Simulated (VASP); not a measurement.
# Li (Cmcm) in VASP: further runs

The runs below take Li through single point, with r2SCAN.

Everything below comes from runs of VASP 6.6.1. Logs are shortened: lines on timing, memory, paths and dates and some standing lists are left out, and cuts for length are marked.

### Step 1. The cell of the first run

The structure is orthorhombic, space group Cmcm (No. 63). Conventional cell: a = 3.111 Å, b = 5.388 Å, c = 5.093 Å, α = 90.00°, β = 90.00°, γ = 90.00°. Li (site symmetry m2m) has 12 Li at 3.09 to 3.17 Å within 4.1 Å.

### Step 2. Single point, r2SCAN (+0.000) A along y and z)

Contents of POSCAR:

```
Li
1.0
    3.1110021516      0.0000000000      0.0000000000
   -1.5555010758      2.6942068945      0.0000000000
    0.0000000000      0.0000000000      5.0930000000
Li
2
Direct
    0.3147749961      0.6295499923      0.2500000000
    0.6666666667      0.3333333333      0.7500000000
```

Contents of INCAR.step1:

```
SYSTEM = Li
PREC = Accurate
ENCUT = 520
ISMEAR = 0
SIGMA = 0.15
LREAL = .FALSE.
LASPH = .TRUE.
NELM = 100
NBANDS = 10
GGA = PE
ALGO = Normal
EDIFF = 1E-4
LWAVE = .TRUE.
LCHARG = .FALSE.
```

Contents of INCAR.step2:

```
SYSTEM = Li
PREC = Accurate
ENCUT = 520
EDIFF = 1E-6
ISMEAR = 0
SIGMA = 0.15
LREAL = .FALSE.
LASPH = .TRUE.
NELM = 100
ALGO = Normal
ISIF = 2
LWAVE = .FALSE.
LCHARG = .FALSE.
METAGGA = R2SCAN
LMIXTAU = .TRUE.
NBANDS = 10
ISTART = 1
```

Contents of KPOINTS:

```
Automatic mesh
0
G
  18 18 10
  0 0 0
```

Potentials or basis: VASP PAW PBE potentials, release 64 (Li_sv).

Launch:

```sh
$ cat potpaw_PBE.64/Li_sv/POTCAR > POTCAR
$ cp INCAR.step1 INCAR
$ mpirun -np 1 vasp_std > vasp.out
$ cp INCAR.step2 INCAR
$ mpirun -np 1 vasp_std > vasp.out
```

OUTCAR:

```text
SYSTEM = Li
   PREC = Accurate
   ENCUT = 520
   EDIFF = 1E-6
   ISMEAR = 0
   LREAL = .FALSE.
   LASPH = .TRUE.
   NELM = 100
   ISIF = 2
   METAGGA = R2SCAN
   ISTART = 1

 ion  position               nearest neighbor table
   1  0.315  0.630  0.250-
   2  0.667  0.333  0.750-

  LATTYP: Found a hexagonal cell.
 ALAT       =     3.1110021516
 C/A-ratio  =     1.6370930497

  Lattice vectors:

 A1 = (   3.1110021516,   0.0000000000,   0.0000000000)
 A2 = (  -1.5555010758,   2.6942068945,   0.0000000000)
 A3 = (   0.0000000000,   0.0000000000,   5.0930000000)

Analysis of symmetry for initial positions (statically):
=====================================================================
 Subroutine PRICEL returns:
 Original cell was already a primitive cell.

 Routine SETGRP: Setting up the symmetry group for a
 hexagonal supercell.

 Subroutine GETGRP returns: Found  8 space group operations
 (whereof  2 operations were pure point group operations)
 out of a pool of 24 trial point group operations.

The static configuration has the point symmetry C_1h.
 The point group associated with its full space group is D_2h.

Analysis of symmetry for dynamics (positions and initial velocities):
=====================================================================
 Subroutine PRICEL returns:
 Original cell was already a primitive cell.

 Routine SETGRP: Setting up the symmetry group for a
 hexagonal supercell.

 Subroutine GETGRP returns: Found  8 space group operations
 (whereof  2 operations were pure point group operations)
 out of a pool of 24 trial point group operations.

The dynamic configuration has the point symmetry C_1h.
 The point group associated with its full space group is D_2h.

 Subroutine INISYM returns: Found  8 space group operations
 (whereof  2 operations are pure point group operations),
 and found     1 'primitive' translations

----------------------------------------------------------------------------------------

                                     Primitive cell

  volume of cell :      42.6879

  direct lattice vectors                    reciprocal lattice vectors
     3.111002152  0.000000000  0.000000000     0.321439829  0.185583372  0.000000000
    -1.555501076  2.694206895  0.000000000     0.000000000  0.371166744  0.000000000
     0.000000000  0.000000000  5.093000000     0.000000000  0.000000000  0.196347929
[... 88 lines left out ...]
   IBRION =     -1    ionic relax: 0-MD 1-quasi-New 2-CG
   NFREE  =      0    steps in history (QN), initial steepest desc. (CG)
   ISIF   =      2    stress and relaxation
   ISYM   =      2    0-nonsym 1-usesym 2-fastsym
   POTIM  = 0.5000    time-step for ionic-motion
   TEBEG  =    0.0;   TEEND  =   0.0 temperature during run
   PSTRESS=    0.0 pullay stress
   NELECT =       6.0000    total number of electrons
   NUPDOWN=      -1.0000    fix difference up-down
   EMIN   =  10.00;   EMAX   =-10.00  energy-range for DOS
   EFERMI =   0.00;   METHOD = LEGACY
   ISMEAR =     0;   SIGMA  =   0.15  broadening in eV -4-tet -1-fermi 0-gaus
   EFERMI_NEDOS =   21; number of points for ismear=-14 and -15
   IALGO  =     38    algorithm
   IMIX   =      4    mixing-type and parameters
     AMIX     =   0.40;   BMIX     =  1.00
     AMIX_MAG =   1.60;   BMIX_MAG =  1.00
  volume/ion in A,a.u.               =      21.34       144.04
  Fermi-wavevector in a.u.,A,eV,Ry     =   0.851184  1.608505  9.857621  0.724515
  Thomas-Fermi vector in A             =   1.967278
   LORBIT       =      0    0 simple, 1 ext, 2 COOP (PROOUT), +10 PAW based schemes
   METAGGA = R2SCAN    functional components
   LHFCALC =     F    Hartree Fock is set to
   AEXX    =    0.0000 exact exchange contribution
   IVDW    =     0    specifies the selected vdW correction
   LEPSILON=     F    determine dielectric tensor
   LRPA    =     F    only Hartree local field effects (RPA)
 non-spin polarized calculation
 Gauss-broadening in eV      SIGMA  =   0.15
  energy-cutoff  :      520.00
  volume of cell :       42.69
 maximum number of plane-waves:      1182
   NGX = 11   NGY = 11   NGZ = 19

 number of electron       5.9999994 magnetization

 Free energy of the ion-electron system (eV)
  ---------------------------------------------------
  ext. energy  EPLUGINS =         0.00000000
  ---------------------------------------------------
  free energy    TOTEN  =        -4.77334301 eV

  energy without entropy =       -4.76327224  energy(sigma->0) =       -4.76830763

 E-fermi :   0.5042     XC(G=0):  -7.3148

 val. band max:        0.4944047697   @ k =   0.0000   0.0000   0.0000
 cond. band min:       0.5135780058   @ k =   0.5000  -0.0000   0.1000
 fundamental gap:      0.0191732361
 Fermi energy:         0.5042495915

 k-point     1 :       0.0000    0.0000    0.0000
  band No.  band energies     occupation
      1     -47.6965      2.00000
      2     -47.6811      2.00000
      3      -3.2799      2.00000
      4       0.4944      1.07395
      5       3.4911      0.00000
      6      13.7691      0.00000
      7      14.0044      0.00000
      8      15.0830      0.00000
      9      15.4699      0.00000
     10      16.0465      0.00000
[... 287 lines left out ...]
 k-point    24 :      -0.1667    0.1111    0.0000
  band No.  band energies     occupation
      1     -47.6938      2.00000
      2     -47.6798      2.00000
      3      -2.9134      2.00000
      4       0.9687      0.00001
      5       3.6312      0.00000
      6      10.9792      0.00000
      7      11.7387      0.00000
      8      15.2939      0.00000
      9      15.3545      0.00000
     10      15.7397      0.00000

 [... further k-points ...]

------------------------ aborting loop because EDIFF is reached ----------------------------------------

  FORCE on cell =-STRESS in cart. coord.  units (eV):
  Direction    XX          YY          ZZ          XY          YZ          ZX
  --------------------------------------------------------------------------------------
  -------------------------------------------------------------------------------------
  Total       -0.0298394     -0.1344899     -0.0654763      0.0000000      0.0000000      0.0000000
  in kB       -1.1199426     -5.0477216     -2.4574782      0.0000000      0.0000000      0.0000000
  external PRESSURE =      -2.8750475 kB  Pullay stress =       0.0000000 kB

 VOLUME and BASIS-vectors are now :
 -----------------------------------------------------------------------------
  energy-cutoff  :      520.00
  volume of cell :       42.69
      direct lattice vectors                 reciprocal lattice vectors
     3.111002152  0.000000000  0.000000000     0.321439829  0.185583372  0.000000000
    -1.555501076  2.694206895  0.000000000     0.000000000  0.371166744  0.000000000
     0.000000000  0.000000000  5.093000000     0.000000000  0.000000000  0.196347929

 POSITION                                       TOTAL-FORCE (eV/Angst)
 -----------------------------------------------------------------------------------
     -0.00000      1.69614      1.27325         0.000000     -0.016510     -0.000000
      1.55550      0.89807      3.81975        -0.000000      0.016510      0.000000
 -----------------------------------------------------------------------------------
    total drift:                                0.000001      0.000022      0.000000

  FREE ENERGIE OF THE ION-ELECTRON SYSTEM (eV)
  ---------------------------------------------------
  free  energy   TOTEN  =        -4.7733430101 eV

  energy  without entropy=       -4.7632722416  energy(sigma->0) =       -4.76830763
```

Run time: 18 min. Hardware: 1 thread of Intel Xeon 8259CL, shared host; peak memory 0.3 GiB.

Results:

* Free energy: -4.7733 eV
* Largest force: 0.017 eV/Å
* Band gap on the k mesh: zero (bands 3 and 4 overlap by 4.90 eV)

Forces in eV/Å, atoms in the order of the input:
```
Li   0.000 -0.017  0.000
Li   0.000  0.017  0.000
```

Levels at points of the mesh, in eV from the Fermi level:
```
           k point  band 1  band 2  band 3  band 4  band 5  band 6  band 7
(0.00, 0.00, 0.00)  -48.20  -48.19   -3.78   -0.01    2.99   13.26   13.50
(0.50, 0.00, 0.00)  -48.18  -48.18   -0.03    1.00    5.00    5.98    6.69
(0.00, 0.50, 0.00)  -48.19  -48.18   -0.15    1.25    4.84    6.20    6.28
(0.00, 0.00, 0.50)  -48.19  -48.19   -2.60   -2.60    8.33    8.33   14.36
(0.50, 0.00, 0.50)  -48.18  -48.18    0.72    0.72    3.66    3.66   10.46
(0.00, 0.50, 0.50)  -48.18  -48.18    0.78    0.78    3.53    3.54   10.46
```

Caveat: the cell differs from its parent crystal (+0.000) A along y and z); the cutoff is under 1.25 times the usual one of these potentials, so pressure, stress and relaxed cells hold a basis-set (Pulay) error; the PAW data sets were made with another functional, which shifts forces and pressure a little.

### Step 3. Single point, r2SCAN (+0.000) A along y and z)

Changes to POSCAR since step 2:

```diff
@@ -8,3 +8,3 @@
 Direct
-    0.3147749961      0.6295499923      0.2500000000
+    0.3518916705      0.7037833410      0.2500000000
     0.6666666667      0.3333333333      0.7500000000
```

Contents of INCAR.step1:

```
SYSTEM = Li
  PREC = Accurate
  ENCUT = 520
  ISMEAR = 0
  SIGMA = 0.15
  LREAL = .False.
  LASPH = .True.
  NELM = 80
  NBANDS = 10
  GGA = PE
  ALGO = Normal
  EDIFF = 1E-4
  LWAVE = .True.
  LCHARG = .False.
```

Contents of INCAR.step2:

```
SYSTEM = Li
  PREC = Accurate
  ENCUT = 520
  EDIFF = 1E-7
  ISMEAR = 0
  SIGMA = 0.15
  LREAL = .False.
  LASPH = .True.
  NELM = 80
  ALGO = Normal
  ISIF = 2
  LWAVE = .False.
  LCHARG = .False.
  METAGGA = R2SCAN
  LMIXTAU = .True.
  NBANDS = 10
  ISTART = 1
```

Contents of KPOINTS:

```
regular mesh
0
Gamma
  18 18 10
  0 0 0
```

Potentials or basis: VASP PAW PBE potentials, release 64 (Li_sv).

Launch:

```sh
$ cat potpaw_PBE.64/Li_sv/POTCAR > POTCAR
$ cp INCAR.step1 INCAR
$ mpirun -np 1 vasp_std > vasp.out
$ cp INCAR.step2 INCAR
$ mpirun -np 1 vasp_std > vasp.out
```

OUTCAR:

```text
SYSTEM = Li
   PREC = Accurate
   ENCUT = 520
   EDIFF = 1E-7
   ISMEAR = 0
   LREAL = .False.
   LASPH = .True.
   NELM = 80
   ISIF = 2
   METAGGA = R2SCAN
   ISTART = 1

 ion  position               nearest neighbor table
   1  0.352  0.704  0.250-
   2  0.667  0.333  0.750-

  LATTYP: Found a hexagonal cell.
 ALAT       =     3.1110021516
 C/A-ratio  =     1.6370930497

  Lattice vectors:

 A1 = (   3.1110021516,   0.0000000000,   0.0000000000)
 A2 = (  -1.5555010758,   2.6942068945,   0.0000000000)
 A3 = (   0.0000000000,   0.0000000000,   5.0930000000)

Analysis of symmetry for initial positions (statically):
=====================================================================
 Subroutine PRICEL returns:
 Original cell was already a primitive cell.

 Routine SETGRP: Setting up the symmetry group for a
 hexagonal supercell.

 Subroutine GETGRP returns: Found  8 space group operations
 (whereof  2 operations were pure point group operations)
 out of a pool of 24 trial point group operations.

The static configuration has the point symmetry C_1h.
 The point group associated with its full space group is D_2h.

Analysis of symmetry for dynamics (positions and initial velocities):
=====================================================================
 Subroutine PRICEL returns:
 Original cell was already a primitive cell.

 Routine SETGRP: Setting up the symmetry group for a
 hexagonal supercell.

 Subroutine GETGRP returns: Found  8 space group operations
 (whereof  2 operations were pure point group operations)
 out of a pool of 24 trial point group operations.

The dynamic configuration has the point symmetry C_1h.
 The point group associated with its full space group is D_2h.

 Subroutine INISYM returns: Found  8 space group operations
 (whereof  2 operations are pure point group operations),
 and found     1 'primitive' translations

[... 119 lines left out ...]
   METAGGA = R2SCAN    functional components
   LHFCALC =     F    Hartree Fock is set to
   AEXX    =    0.0000 exact exchange contribution
   IVDW    =     0    specifies the selected vdW correction
   LEPSILON=     F    determine dielectric tensor
   LRPA    =     F    only Hartree local field effects (RPA)
 non-spin polarized calculation
 Gauss-broadening in eV      SIGMA  =   0.15
  energy-cutoff  :      520.00
  volume of cell :       42.69
 maximum number of plane-waves:      1182
   NGX = 11   NGY = 11   NGZ = 19

 number of electron       5.9999994 magnetization

 Free energy of the ion-electron system (eV)
  ---------------------------------------------------
  ext. energy  EPLUGINS =         0.00000000
  ---------------------------------------------------
  free energy    TOTEN  =        -4.77345456 eV

  energy without entropy =       -4.76338048  energy(sigma->0) =       -4.76841752

 E-fermi :   0.5060     XC(G=0):  -7.3154

 val. band max:        0.4953218175   @ k =   0.0000   0.0000   0.0000
 cond. band min:       0.5223922207   @ k =  -0.1111   0.3333   0.3000
 fundamental gap:      0.0270704032
 Fermi energy:         0.5059920305

 k-point     1 :       0.0000    0.0000    0.0000
  band No.  band energies     occupation
      1     -47.7066      2.00000
      2     -47.6912      2.00000
      3      -3.2750      2.00000
      4       0.4953      1.08013
      5       3.4964      0.00000
      6      13.7833      0.00000
      7      13.9971      0.00000
      8      15.0889      0.00000
      9      15.4695      0.00000
     10      16.0525      0.00000
[... 287 lines left out ...]
 k-point    24 :      -0.1667    0.1111    0.0000
  band No.  band energies     occupation
      1     -47.7040      2.00000
      2     -47.6898      2.00000
      3      -2.9089      2.00000
      4       0.9683      0.00001
      5       3.6482      0.00000
      6      10.9423      0.00000
      7      11.7238      0.00000
      8      15.1100      0.00000
      9      15.4173      0.00000
     10      15.6909      0.00000

 [... further k-points ...]

------------------------ aborting loop because EDIFF is reached ----------------------------------------

  FORCE on cell =-STRESS in cart. coord.  units (eV):
  Direction    XX          YY          ZZ          XY          YZ          ZX
  --------------------------------------------------------------------------------------
  -------------------------------------------------------------------------------------
  Total       -0.1082897     -0.0428052     -0.0604078      0.0000000     -0.0000000      0.0000000
  in kB       -4.0643673     -1.6065800     -2.2672458      0.0000000     -0.0000000      0.0000000
  external PRESSURE =      -2.6460644 kB  Pullay stress =       0.0000000 kB

 VOLUME and BASIS-vectors are now :
 -----------------------------------------------------------------------------
  energy-cutoff  :      520.00
  volume of cell :       42.69
      direct lattice vectors                 reciprocal lattice vectors
     3.111002152  0.000000000  0.000000000     0.321439829  0.185583372  0.000000000
    -1.555501076  2.694206895  0.000000000     0.000000000  0.371166744  0.000000000
     0.000000000  0.000000000  5.093000000     0.000000000  0.000000000  0.196347929

 POSITION                                       TOTAL-FORCE (eV/Angst)
 -----------------------------------------------------------------------------------
      0.00000      1.89614      1.27325         0.000000      0.011994     -0.000000
      1.55550      0.89807      3.81975         0.000000     -0.011994      0.000000
 -----------------------------------------------------------------------------------
    total drift:                               -0.000001     -0.000023     -0.000000

  FREE ENERGIE OF THE ION-ELECTRON SYSTEM (eV)
  ---------------------------------------------------
  free  energy   TOTEN  =        -4.7734545599 eV

  energy  without entropy=       -4.7633804758  energy(sigma->0) =       -4.76841752
```

It took 27 min on 1 thread of Intel Xeon 8259CL, shared host; peak memory 0.3 GiB.

Results:

| Item | Value |
| --- | --- |
| Free energy | -4.7735 eV |
| Largest force | 0.012 eV/Å |
| Band gap on the k mesh | zero (bands 3 and 4 overlap by 4.90 eV) |

Forces on the atoms (eV/Å):
```
Li   0.000  0.012  0.000
Li   0.000 -0.012  0.000
```

Levels at points of the mesh, in eV from the Fermi level:
```
           k point  band 1  band 2  band 3  band 4  band 5  band 6  band 7
(0.00, 0.00, 0.00)  -48.21  -48.20   -3.78   -0.01    2.99   13.28   13.49
(0.50, 0.00, 0.00)  -48.20  -48.19   -0.12    1.17    4.89    6.13    6.42
(0.00, 0.50, 0.00)  -48.20  -48.19    0.02    0.92    5.06    5.90    6.83
(0.00, 0.00, 0.50)  -48.21  -48.20   -2.60   -2.60    8.33    8.33   14.36
(0.50, 0.00, 0.50)  -48.20  -48.19    0.76    0.76    3.58    3.59   10.45
(0.00, 0.50, 0.50)  -48.20  -48.19    0.70    0.71    3.69    3.70   10.46
```

Caveat: the cell differs from its parent crystal (+0.000) A along y and z); the cutoff is under 1.25 times the usual one of these potentials, so pressure, stress and relaxed cells hold a basis-set (Pulay) error; the PAW data sets were made with another functional, which shifts forces and pressure a little.

The gap in the log of VASP goes by the Fermi energy; the results here count the filled bands.